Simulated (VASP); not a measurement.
# AsSe3 (Pm-3m) in VASP: further runs

Runs on AsSe3. Level: PBE. Tasks: single point.

All numbers are computed with VASP 6.6.1; they aren't measurements. Logs are shortened: lines on timing, memory, paths and dates and some standing lists are left out, and cuts for length are marked.

## (1) The cell of the first run

It takes space group Pm-3m (No. 221, cubic). Conventional cell: a = 4.342 Å, b = 4.342 Å, c = 4.342 Å, α = 90.00°, β = 90.00°, γ = 90.00°. As (site symmetry m-3m) has 12 Se at 3.07 Å within 4.0 Å. Within 4.0 Å of Se (site symmetry 4/mmm) lie 4 As at 3.07 Å and 8 Se at 3.07 Å.

The cell was built from a structure type or drawn by symmetry, and may not be a known phase.

## (2) Single point, PBE

INCAR

```
SYSTEM = AsSe3
ALGO = Normal
EDIFF = 1E-6
ENCUT = 500
GGA = PE
GGA_COMPAT = .False.
ISIF = 2
ISMEAR = 0
LASPH = .True.
LCHARG = .True.
LELF = .True.
LREAL = .False.
LVHAR = .True.
LWAVE = .False.
NBANDS = 20
NELM = 120
PREC = Accurate
SIGMA = 0.2
```

KPOINTS

```
k-points
0
Gamma
  4 4 4
  0 0 0
```

POSCAR

```
AsSe3
1.0
    4.3423745129      0.0000000000      0.0000000000
    0.0000000000      4.3423745129      0.0000000000
    0.0000000000      0.0000000000      4.3423745129
As Se
1 3
Direct
    0.0000000000      0.0000000000      0.0000000000
    0.0000000000      0.5000000000      0.5000000000
    0.5000000000      0.0000000000      0.5000000000
    0.5000000000      0.5000000000      0.0000000000
```

Potentials or basis: VASP PAW PBE potentials, release 64 (As, Se).

The run is started by

```
$ cat potpaw_PBE.64/As/POTCAR potpaw_PBE.64/Se/POTCAR > POTCAR
$ mpirun -np 1 vasp_std > vasp.out
```

OUTCAR:

```text
SYSTEM = AsSe3
   EDIFF = 1E-6
   ENCUT = 500
   GGA = PE
   ISIF = 2
   ISMEAR = 0
   LASPH = .True.
   LREAL = .False.
   NELM = 120
   PREC = Accurate

 ion  position               nearest neighbor table
   1  0.000  0.000  0.000-
   2  0.000  0.500  0.500-
   3  0.500  0.000  0.500-
   4  0.500  0.500  0.000-

  LATTYP: Found a simple cubic cell.
 ALAT       =     4.3423745129

  Lattice vectors:

 A1 = (   4.3423745129,   0.0000000000,   0.0000000000)
 A2 = (   0.0000000000,   4.3423745129,   0.0000000000)
 A3 = (   0.0000000000,   0.0000000000,   4.3423745129)

Analysis of symmetry for initial positions (statically):
=====================================================================
 Subroutine PRICEL returns:
 Original cell was already a primitive cell.

 Routine SETGRP: Setting up the symmetry group for a
 simple cubic supercell.

 Subroutine GETGRP returns: Found 48 space group operations
 (whereof 48 operations were pure point group operations)
 out of a pool of 48 trial point group operations.

The static configuration has the point symmetry O_h .

Analysis of symmetry for dynamics (positions and initial velocities):
=====================================================================
 Subroutine PRICEL returns:
 Original cell was already a primitive cell.

 Routine SETGRP: Setting up the symmetry group for a
 simple cubic supercell.

 Subroutine GETGRP returns: Found 48 space group operations
 (whereof 48 operations were pure point group operations)
 out of a pool of 48 trial point group operations.

The dynamic configuration has the point symmetry O_h .

 Subroutine INISYM returns: Found 48 space group operations
 (whereof 48 operations are pure point group operations),
 and found     1 'primitive' translations

----------------------------------------------------------------------------------------

                                     Primitive cell

  volume of cell :      81.8808

  direct lattice vectors                    reciprocal lattice vectors
[... 69 lines left out ...]
   ICHARG =      2    charge: 1-file 2-atom 10-const
   ISPIN  =      1    spin polarized calculation?
   LNONCOLLINEAR =      F non collinear calculations
   LSORBIT =      F    spin-orbit coupling
   LASPH  =      T    aspherical Exc in radial PAW
   ENCUT  =  500.0 eV  36.75 Ry    6.06 a.u.   7.92  7.92  7.92*2*pi/ulx,y,z
   NELM   =    120;   NELMIN=  2; NELMDL= -5     # of ELM steps
   EDIFF  = 0.1E-05   stopping-criterion for ELM
   LREAL  =      F    real-space projection
   EDIFFG = 0.1E-04   stopping-criterion for IOM
   NSW    =      0    number of steps for IOM
   IBRION =     -1    ionic relax: 0-MD 1-quasi-New 2-CG
   NFREE  =      0    steps in history (QN), initial steepest desc. (CG)
   ISIF   =      2    stress and relaxation
   ISYM   =      2    0-nonsym 1-usesym 2-fastsym
   POTIM  = 0.5000    time-step for ionic-motion
   TEBEG  =    0.0;   TEEND  =   0.0 temperature during run
   PSTRESS=    0.0 pullay stress
   NELECT =      23.0000    total number of electrons
   NUPDOWN=      -1.0000    fix difference up-down
   EMIN   =  10.00;   EMAX   =-10.00  energy-range for DOS
   EFERMI =   0.00;   METHOD = LEGACY
   ISMEAR =     0;   SIGMA  =   0.20  broadening in eV -4-tet -1-fermi 0-gaus
   EFERMI_NEDOS =   21; number of points for ismear=-14 and -15
   IALGO  =     38    algorithm
   IMIX   =      4    mixing-type and parameters
     AMIX     =   0.40;   BMIX     =  1.00
     AMIX_MAG =   1.60;   BMIX_MAG =  1.00
  volume/ion in A,a.u.               =      20.47       138.14
  Fermi-wavevector in a.u.,A,eV,Ry     =   1.072153  2.026076 15.640066  1.149512
  Thomas-Fermi vector in A             =   2.207915
   LORBIT       =      0    0 simple, 1 ext, 2 COOP (PROOUT), +10 PAW based schemes
   GGA     = PE    functional components
   LHFCALC =     F    Hartree Fock is set to
   AEXX    =    0.0000 exact exchange contribution
   IVDW    =     0    specifies the selected vdW correction
   LEPSILON=     F    determine dielectric tensor
   LRPA    =     F    only Hartree local field effects (RPA)
 non-spin polarized calculation
 Gauss-broadening in eV      SIGMA  =   0.20
  energy-cutoff  :      500.00
  volume of cell :       81.88
 maximum number of plane-waves:      2103
 NGX is ok and might be reduce to    32
   NGX = 15   NGY = 15   NGZ = 15

 number of electron      23.0000006 magnetization

 Free energy of the ion-electron system (eV)
  ---------------------------------------------------
  ext. energy  EPLUGINS =         0.00000000
  ---------------------------------------------------
  free energy    TOTEN  =       -12.44308963 eV

  energy without entropy =      -12.34186109  energy(sigma->0) =      -12.39247536

 E-fermi :   5.5181     XC(G=0): -10.5416

 val. band max:        5.5149959906   @ k =   0.5000   0.5000   0.2500
 cond. band min:       5.6404601804   @ k =   0.2500   0.2500   0.2500
 fundamental gap:      0.1254641898
 Fermi energy:         5.5180546487

 k-point     1 :       0.0000    0.0000    0.0000
  band No.  band energies     occupation
      1     -10.2834      2.00000
      2      -6.1584      2.00000
      3      -6.1584      2.00000
      4      -4.0048      2.00000
      5      -0.2225      2.00000
      6      -0.2225      2.00000
[... 219 lines left out ...]
     19      13.8809      0.00000
     20      14.7022      0.00000

------------------------ aborting loop because EDIFF is reached ----------------------------------------

  FORCE on cell =-STRESS in cart. coord.  units (eV):
  Direction    XX          YY          ZZ          XY          YZ          ZX
  --------------------------------------------------------------------------------------
  -------------------------------------------------------------------------------------
  Total       -0.2353370     -0.2353370     -0.2353370     -0.0000000     -0.0000000      0.0000000
  in kB       -4.6048873     -4.6048873     -4.6048873     -0.0000000     -0.0000000      0.0000000
  external PRESSURE =      -4.6048873 kB  Pullay stress =       0.0000000 kB

 VOLUME and BASIS-vectors are now :
 -----------------------------------------------------------------------------
  energy-cutoff  :      500.00
  volume of cell :       81.88
      direct lattice vectors                 reciprocal lattice vectors
     4.342374513  0.000000000  0.000000000     0.230288750  0.000000000  0.000000000
     0.000000000  4.342374513  0.000000000     0.000000000  0.230288750  0.000000000
     0.000000000  0.000000000  4.342374513     0.000000000  0.000000000  0.230288750

 POSITION                                       TOTAL-FORCE (eV/Angst)
 -----------------------------------------------------------------------------------
      0.00000      0.00000      0.00000         0.000000      0.000000      0.000000
      0.00000      2.17119      2.17119         0.000000      0.000000      0.000000
      2.17119      0.00000      2.17119         0.000000      0.000000      0.000000
      2.17119      2.17119      0.00000         0.000000      0.000000      0.000000
 -----------------------------------------------------------------------------------
    total drift:                                0.000000     -0.000000     -0.000000

  FREE ENERGIE OF THE ION-ELECTRON SYSTEM (eV)
  ---------------------------------------------------
  free  energy   TOTEN  =       -12.4430896313 eV

  energy  without entropy=      -12.3418610852  energy(sigma->0) =      -12.39247536
```

OSZICAR:

```text
N       E                     dE             d eps       ncg     rms          rms(c)
DAV:   1     0.881684167184E+02    0.88168E+02   -0.94949E+03   400   0.947E+02
DAV:   2    -0.695749835277E+01   -0.95126E+02   -0.92391E+02   536   0.159E+02
DAV:   3    -0.124731222778E+02   -0.55156E+01   -0.54248E+01   504   0.380E+01
DAV:   4    -0.125129460233E+02   -0.39824E-01   -0.39794E-01   452   0.361E+00
DAV:   5    -0.125131031295E+02   -0.15711E-03   -0.15709E-03   456   0.240E-01    0.566E+00
DAV:   6    -0.124475424159E+02    0.65561E-01   -0.26216E-01   432   0.157E+00    0.336E+00
DAV:   7    -0.124435685301E+02    0.39739E-02   -0.35771E-02   448   0.845E-01    0.156E+00
DAV:   8    -0.124430398125E+02    0.52872E-03   -0.87503E-03   432   0.454E-01    0.100E-01
DAV:   9    -0.124430828542E+02   -0.43042E-04   -0.31044E-04   460   0.914E-02    0.514E-02
DAV:  10    -0.124430904302E+02   -0.75760E-05   -0.58371E-05   428   0.382E-02    0.691E-03
DAV:  11    -0.124430896313E+02    0.79886E-06   -0.45638E-06   444   0.917E-03
   1 F= -.12443090E+02 E0= -.12392475E+02  d E =-.101229E+00
```

stdout:

```text
POSCAR found type information on POSCAR AsSe
 POSCAR found :  2 types and       4 ions
 scaLAPACK will be used
 LDA part: xc-table for (Slater+PW92), standard interpolation
 POSCAR, INCAR and KPOINTS ok, starting setup
 FFT: planning ... GRIDC
 FFT: planning ... GRID_SOFT
 FFT: planning ... GRID
 WAVECAR not read
 entering main loop
```

Run time: 16 s. Hardware: 1 thread of Intel Xeon Platinum 8488C (Sapphire Rapids), shared host; peak memory 0.17 GiB.

What came out:

* Free energy: -12.4431 eV
* Pressure: -0.5 GPa
* Band gap on the k mesh: zero (an odd number of electrons rules out a gap without spin polarisation)

Caveat: the k points lie up to 0.36 Å⁻¹ apart, too coarse for converged energies and pressures of a metal.

## (3) Single point, PBE

This run uses another cell than the first one, of 33.21 Å³/atom.

INCAR

```
ALGO = Normal
EDIFF = 1E-6
ENCUT = 500
GGA = PE
GGA_COMPAT = False
ISIF = 2
ISMEAR = 0
LASPH = True
LCHARG = False
LREAL = False
LWAVE = False
NBANDS = 20
NELM = 120
PREC = Accurate
SIGMA = 0.2
```

KPOINTS

```
k-points
0
Gamma
  4 4 4
```

POSCAR

```
AsSe3
1.0
    5.1026698750      0.0000000000      0.0000000000
    0.0000000000      5.1026698750      0.0000000000
    0.0000000000      0.0000000000      5.1026698750
As Se
1 3
Direct
    0.0000000000      0.0000000000      0.0000000000
    0.5000000000      0.0000000000      0.0000000000
    0.0000000000      0.5000000000      0.0000000000
    0.0000000000      0.0000000000      0.5000000000
```

Potentials or basis: VASP PAW PBE potentials, release 64 (As, Se).

The run is started by

```
$ cat potpaw_PBE.64/As/POTCAR potpaw_PBE.64/Se/POTCAR > POTCAR
$ mpirun -np 1 vasp_std > vasp.out
```

Run time: 28 s. Hardware: 1 thread of Intel Xeon Platinum 8488C (Sapphire Rapids), shared host; peak memory 0.24 GiB.

The run converged. Its results:

- Free energy: -12.4984 eV
- Pressure: 0.1 GPa
- Band gap on the k mesh: zero (an odd number of electrons rules out a gap without spin polarisation)

Levels at points of the mesh, in eV from the Fermi level:
| k point | band 9 | band 10 | band 11 | band 12 | band 13 | band 14 |
| --- | --- | --- | --- | --- | --- | --- |
| (0.00, 0.00, 0.00) | -0.40 | -0.40 | -0.29 | -0.29 | -0.29 | 4.95 |
| (0.50, 0.00, 0.00) | -1.17 | -0.73 | -0.31 | -0.31 | -0.08 | 1.36 |
| (0.50, 0.50, 0.00) | -1.12 | -1.12 | -1.08 | 0.81 | 0.92 | 1.03 |
| (0.50, 0.50, 0.50) | -1.06 | 0.26 | 0.26 | 0.26 | 0.83 | 0.83 |
